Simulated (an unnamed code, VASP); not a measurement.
GaN: VASP beside the unnamed code

```
CELL_PARAMETERS angstrom
3.18315 0.00000 0.00000
-1.59157 2.75669 0.00000
0.00000 0.00000 5.18363
ATOMIC_POSITIONS crystal
Ga 0.33333 0.66667 0.99911
Ga 0.66667 0.33333 0.49911
N 0.33333 0.66667 0.37589
N 0.66667 0.33333 0.87589
```

Alike in both runs: task single point; functional HSE06; k mesh 6 × 6 × 2; no spin polarisation.

|  | VASP | unnamed code |
| --- | --- | --- |
| version | VASP 6.6.1 | unnamed code |
| potentials or method | VASP PAW PBE potentials, release 64 (Ga_d, N) | plane waves, PAW |
| plane-wave cutoff (eV) | 520 | 420 |
| occupations | gaussian, width 0.01 eV | fixed |
| valence electrons in the cell | 36 | 36 |

```tsv
	VASP	unnamed code	unnamed code less VASP
gap on the k mesh at the Fermi level (eV)	3.22	3.20	-0.017
pressure (GPa)	-0.2	-0.1	+0.13
traceless stress, the component that is largest in VASP (GPa)	-0.25	-0.21	+0.043
rms of the force components (eV/Å)	0.007	0.007	0.0000
```

Atom by atom the forces differ by 0.000 eV/Å (rms over components). The unnamed code's warnings: stress exchange threshold loose, stress scf threshold loose.

The k mesh is coarse, so the values compare programs but aren't converged.

Cost of the runs:

|  | VASP | unnamed code |
| --- | --- | --- |
| wall time | not given | 9.8 s |
| run on | 1 core | 4 threads |
| processor | Intel Xeon Platinum 8375C (Ice Lake) | Arm Neoverse V2 |
| launch command | `mpirun -np 1 vasp_std > vasp.out` | `dft run input.yaml --threads 4 --pin off --max-ram 3686MiB --backend cpu --events-out ev --progress --plain --runs-dir out` |

Each time is that of a single run on a shared host, so it is rough. A run may also have computed things that aren't shown. The unnamed code was a development build. These times show the scale of the cost.
